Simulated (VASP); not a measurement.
RbBr:

```
Rb Br
1.0
     4.12793    0.00000    0.00000
     0.00000    4.12793    0.00000
     0.00000    0.00000    4.12793
Rb Br
1 1
Cartesian
  0.0000 0.0000 0.0000
  2.0640 2.0640 2.0640
```

Base run:

- Program: VASP 6.6.1
- Functional: r2SCAN0
- Potentials or basis: VASP PAW PBE potentials, release 64 (Rb_sv, Br)
- Cutoff: 520 eV
- k mesh: 4 × 4 × 4
- Occupations: gaussian, width 0.01 eV
- Spin: no spin polarisation

Its results: band gap on the k mesh 6.40 eV (least direct gap 6.57 eV); pressure -0.2 GPa.

Question: The run is repeated on the same cell with these changes: functional from r2SCAN0 to PBE0. What comes out?

Answer: Band gap on the k mesh 5.98 eV (least direct gap 6.15 eV); pressure 0.3 GPa.

Caveats: the structure was generated, so it needn't be the stable form of RbBr; the PAW data sets were made with another functional, which shifts forces and pressure a little.

A k mesh can miss the band edges.

Wall-clock times with 2 atoms in the input: r2SCAN0 single point, 3.4 min; PBE0 single point, 3.6 min. They ran on one MPI rank of Intel Xeon 6975P-C (Granite Rapids). Launch command: `mpirun -np 1 vasp_std > vasp.out`. This isn't a like-for-like benchmark. The hosts were shared with other jobs.
